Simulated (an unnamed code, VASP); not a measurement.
One calculation of As, two programs

```xyz
8
Lattice="5.4668 0.0000 0.0000 0.0000 5.4668 0.0000 0.0000 0.0000 12.9006" Properties=species:S:1:pos:R:3 pbc="T T T"
As    1.5642    0.0000    0.0000
As    3.9027    0.0000    0.0000
As    0.0000    1.5642    6.4503
As    0.0000    3.9027    6.4503
As    0.0000    0.0000    4.4364
As    0.0000    0.0000   10.8868
As    0.0000    0.0000    8.4642
As    0.0000    0.0000    2.0139
```

Alike in both runs: functional PBE; k mesh 8 × 8 × 4; occupations gaussian, width 0.1 eV; no spin polarisation.

The unnamed code relaxed the structure, and its values are those at the end. VASP's run is a single point on that final structure, the one shown.

```csv
,VASP,unnamed code
version,VASP 6.6.1,unnamed code
potentials or method,"VASP PAW PBE potentials, release 64 (As)","scalar-relativistic, plane waves, PAW"
plane-wave cutoff (eV),520,420
valence electrons in the cell,40,120
```

```tsv
	VASP	unnamed code	unnamed code less VASP
gap on the k mesh at the Fermi level (eV)	none	none	-
pressure (GPa)	0.1	0.0	-0.10
rms of the force components (eV/Å)	0.011	0.000	-0.0108
```

A gap of «none» marks a metal or a gap that the smearing closes. With one functional, cell and mesh, what is left measures potentials, basis and numerics. VASP's potentials hold 40 valence electrons a cell and the unnamed code's 120, so a difference there can come from the potentials and not from the codes. The unnamed code's warnings: xc potential rough in thin density.

Run times:

|  | unnamed code | VASP |
| --- | --- | --- |
| wall time | 7.1 min | not given |
| run on | 1 thread | 1 core |
| processor | Arm Neoverse V1 | Intel Xeon 6975P-C (Granite Rapids) |
| launch command | `dft run input.yaml --threads 1 --pin off --max-ram 2560MiB --backend cpu --events-out ev --progress --plain --runs-dir out` | `mpirun -np 1 vasp_std > vasp.out` |

Each time is that of a single run on a shared host, so it is rough. The unnamed code's time covers its whole relaxation, of 6 steps. The unnamed code was a development build.
